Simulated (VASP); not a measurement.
CdTe, 4 atoms in the cell. The cell holds a slab with vacuum, 4 atoms: a = 4.680 Å, b = 4.680 Å, c = 18.560 Å, α = 90.00°, β = 90.00°, γ = 120.00°.  This cell differs from its parent crystal: layers slid over each other.

```yaml
Program: VASP 6.6.1
Task: single point
Functional: PBE
Dispersion: D3(BJ)
Potentials_or_basis: VASP PAW PBE potentials, release 64 (Cd, Te)
Cutoff: 400 eV
k_mesh: 6 × 6 × 1
Occupations: gaussian, width 0.05 eV
Spin: no spin polarisation
Dipole_correction: yes
Further_INCAR_settings: ALGO = Normal; EDIFF = 1e-06; NBANDS = 26; NELMDL = -8
```

Potentials or basis: VASP PAW PBE potentials, release 64 (Cd, Te).

Launch:

```console
$ cat potpaw_PBE.64/Cd/POTCAR potpaw_PBE.64/Te/POTCAR > POTCAR
$ mpirun -np 1 vasp_std > vasp.out
```

Hardware: 1 thread of Intel Xeon 8481C (shared host).

Task: How long does it take, and how much memory?

Result: Wall time 4.5 min on 1 thread of Intel Xeon 8481C (shared host), peak memory 0.38 GiB. Counts: scf iterations 25, k points 13.
